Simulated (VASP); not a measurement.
Crystal: Pb.

```xyz
2
Lattice="3.0386 -1.7503 0.0000 3.0386 1.7503 0.0000 -2.1155 0.0000 6.0952" Properties=species:S:1:pos:R:3 pbc="T T T"
Pb   -0.0230    0.0000    1.6683
Pb    3.9848    0.0000    4.4269
```

Base run:

* Program: VASP 6.6.1
* Functional: RPBE
* Potentials or basis: VASP PAW PBE potentials, release 64 (Pb_d)
* Cutoff: 500 eV
* k mesh: 6 × 6 × 4
* Occupations: gaussian, width 0.1 eV
* Spin: no spin polarisation

Its results: band gap on the k mesh zero (bands 14 and 15 overlap by 7.63 eV); pressure 2.7 GPa; largest force 0.213 eV/Å.

Q: The run is repeated on the same cell with these changes: functional from RPBE to revPBE. What comes out?

A: Band gap on the k mesh zero (bands 14 and 15 overlap by 7.63 eV); pressure 2.3 GPa; largest force 0.206 eV/Å.

Caveats: the PAW data sets were made with another functional, which shifts forces and pressure a little; spin-orbit coupling is left out, which moves the levels of the heavy elements.

Wall-clock times with 2 atoms in the input: revPBE single point, 53 s; RPBE single point, 53 s. They ran on one MPI rank of AMD EPYC 7R43 (Zen 3). Launch command: `mpirun -np 1 vasp_std > vasp.out`. This isn't a like-for-like benchmark. The hosts were shared, so the times are rough.
